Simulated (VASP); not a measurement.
Write the native input for VASP 6.6.1 that does the following.

```
Task                   : single point
Functional             : PBEsol
Potentials or basis    : VASP PAW PBE potentials, release 64 (Al, Co)
Cutoff                 : 520 eV
k mesh                 : 16 × 16 × 16
Occupations            : gaussian, width 0.15 eV
Spin                   : no spin polarisation
Dipole correction      : no
Further INCAR settings : ALGO = Fast; EDIFF = 1e-06; NBANDS = 13
```

The structure of AlCo lies in POSCAR:

```
AlCo
1.0
    2.8194032100      0.0000000000      0.0000000000
    0.0000000000      2.8194032100      0.0000000000
    0.0000000000      0.0000000000      2.7771121618
Al Co
1 1
Direct
    0.0000000000      0.0000000000      0.0000000000
    0.5000000000      0.5000000000      0.5000000000
```

This cell differs from its parent crystal: strain +0.000 along x and y, -0.015 along z.

One way to write it, as run:

INCAR

```
SYSTEM = AlCo
PREC = Accurate
ENCUT = 520
EDIFF = 1E-6
ISMEAR = 0
SIGMA = 0.15
LREAL = .FALSE.
LASPH = .TRUE.
NELM = 80
ALGO = Fast
ISIF = 2
LWAVE = .FALSE.
LCHARG = .FALSE.
GGA = PS
NBANDS = 13
```

KPOINTS

```
regular mesh
0
G
  16 16 16
  0 0 0
```

Potentials or basis: VASP PAW PBE potentials, release 64 (Al, Co).

The run is started by

```sh
$ cat potpaw_PBE.64/Al/POTCAR potpaw_PBE.64/Co/POTCAR > POTCAR
$ mpirun -np 1 vasp_std > vasp.out
```

Results of the run:

- Pressure: 3.6 GPa
- Band gap on the k mesh: zero (bands 6 and 7 overlap by 2.65 eV)

Caveat: the cell differs from its parent crystal (strain +0.000 along x and y, -0.015 along z); the cell stands under pressure; the PAW data sets were made with another functional, which shifts forces and pressure a little; the run has no spin polarisation.

Wall time 2.3 min on 1 thread of Intel Xeon 8259CL, on a shared host, peak memory 0.25 GiB.
